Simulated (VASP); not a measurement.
Here is a VASP 6.6.1 calculation.

File INCAR:

```
SYSTEM = MgSe
ALGO     = Normal         ! electronic algorithm
EDIFF    = 1E-6           ! SCF threshold, eV
ENCUT    = 600            ! plane-wave cutoff, eV
GGA      = PS             ! functional
GGA_COMPAT= .False.      
ISIF     = 2              ! what is computed and relaxed
ISMEAR   = 0              ! smearing method
LASPH    = .True.         ! aspherical terms in the spheres
LCHARG   = .False.        ! write CHGCAR
LREAL    = .False.        ! projectors in reciprocal space
LWAVE    = .False.        ! write WAVECAR
NBANDS   = 11             ! bands
NELM     = 120            ! most SCF steps
PREC     = Accurate       ! precision mode
SIGMA    = 0.02           ! smearing width, eV
```

File KPOINTS:

```
k-points
0
Gamma
  6 6 6
  0 0 0
```

POSCAR

```
MgSe
1.0
    0.0170166687      2.9812811122      2.9517576975
    2.9812811122      0.0170166687      2.9517576975
    2.9982977809      2.9982977809      0.0000000000
Mg Se
1 1
Direct
    0.0011476978      0.0011476978     -0.0011476978
    0.2488523022      0.2488523022      0.2511476978
```

Potentials or basis: VASP PAW PBE potentials, release 64 (Mg, Se).

Launch:

```sh
$ cat potpaw_PBE.64/Mg/POTCAR potpaw_PBE.64/Se/POTCAR > POTCAR
$ mpirun -np 1 vasp_std > vasp.out
```

What does it give for the pressure?

-0.1 GPa.

Predict the band gap on the k mesh.

2.48 eV.

Stress tensor (GPa, compression positive):
```
-0.19 -0.25  0.00
-0.25 -0.19  0.00
 0.00  0.00 -0.03
```

Caveat: the cell differs from its parent crystal (strained cell); the PAW data sets were made with another functional, which shifts forces and pressure a little.

The PBEsol single point behind this (2 atoms in its input) took 37 s on one MPI rank of Intel Xeon 8259CL. The host was shared with other jobs, which can slow a run.
